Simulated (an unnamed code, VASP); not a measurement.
# SiGe2: VASP beside the unnamed code

Contents of INCAR:

```
ALGO     = Fast           # electronic algorithm
EDIFF    = 1E-6           # SCF threshold, eV
EDIFFG   = -0.01          # ionic threshold
ENCUT    = 600            # plane-wave cutoff, eV
GGA      = PE             # functional
IBRION   = 2              # ionic algorithm
ISIF     = 3              # what is computed and relaxed
ISMEAR   = 0              # smearing method
LASPH    = T              # aspherical terms in the spheres
LCHARG   = F              # write CHGCAR
LREAL    = F              # projectors in reciprocal space
LWAVE    = F              # write WAVECAR
NELM     = 80             # most SCF steps
NSW      = 100            # ionic steps
PREC     = Accurate       # precision mode
SIGMA    = 0.1            # smearing width, eV
```

Contents of KPOINTS:

```
k-points
0
Gamma
  12 12 18
```

POSCAR

```
SiGe2
1.0
    4.8379289702      0.0000000000      0.0000000000
   -2.4189644851      4.1897693899      0.0000000000
    0.0000000000      0.0000000000      2.6650772155
Si Ge
1 2
Direct
    0.0000000000      0.0000000000      0.5000000000
    0.3333333333      0.6666666667      0.5000000000
    0.6666666667      0.3333333333      0.5000000000
```

Input for the unnamed code:

```yaml
crystal:
  lattice:
    - [4.8379289702, 0.0, 0.0]
    - [-2.4189644851, 4.1897693899, 0.0]
    - [0.0, 0.0, 2.6650772155]
  atoms:
    - { symbol: Si, position: [0.0, 0.0, 0.5] }
    - { symbol: Ge, position: [0.3333333333, 0.6666666667, 0.5] }
    - { symbol: Ge, position: [0.6666666667, 0.3333333333, 0.5] }
basis:
  ecutwfc: 420
kpoints:
  mp_grid: { grid: [12, 12, 18] }
hamiltonian:
  xc: pbe
scf:
  occupations: { method: gaussian, width: 0.1 }
output:
  forces: true
  stress: true
  eigenvalues: true
  write_density: true
  write_potential: true
  elf: true
  volumetric_format: npy
relax:
  adjacent_minimum: "off"
  f_tol: 0.01
  max_steps: 80
  cell: { stress_tol: 0.05 }
```

Alike in both runs: task relaxation of cell and atoms; functional PBE; k mesh 12 × 12 × 18; occupations gaussian, width 0.1 eV; no spin polarisation.

|  | VASP | unnamed code |
| --- | --- | --- |
| version | VASP 6.6.1 | unnamed code |
| potentials or method | VASP PAW PBE potentials, release 64 (Si, Ge_d) | scalar-relativistic, plane waves, PAW |
| plane-wave cutoff (eV) | 600 | 420 |
| valence electrons in the cell | 32 | 32 |

VASP gave:

* gap on the k mesh at the Fermi level, each at its own relaxed structure (eV): none
* relaxed volume (Å³/atom): 17.93
* relaxed length of the cell vector where the two differ most in proportion (Å): 2.610

Problem. What did the unnamed code give for the same quantities?

Solution. gap on the k mesh at the Fermi level, each at its own relaxed structure (eV): none; relaxed volume (Å³/atom): 17.92; relaxed length of the cell vector where the two differ most in proportion (Å): 2.609.

A gap of «none» marks a metal or a gap that the smearing closes.

Noted on VASP's run: too few bands were computed for a metal, which touches its energy and stress.

How long it took:

|  | VASP | unnamed code |
| --- | --- | --- |
| wall time | not given | 69 s |
| run on | 1 core | 1 thread |
| processor | virtual AMD Turin | Arm Neoverse V1 |
| launch command | `mpirun -np 1 vasp_std > vasp.out` | `dft run input.yaml --threads 1 --pin off --max-ram 2560MiB --backend cpu --events-out ev --progress --plain --runs-dir out` |

Each time is that of a single run on a host shared with other jobs, which can slow it. The unnamed code's time covers its whole relaxation, of 5 steps. The unnamed code was a development build. These times show the scale of the cost.
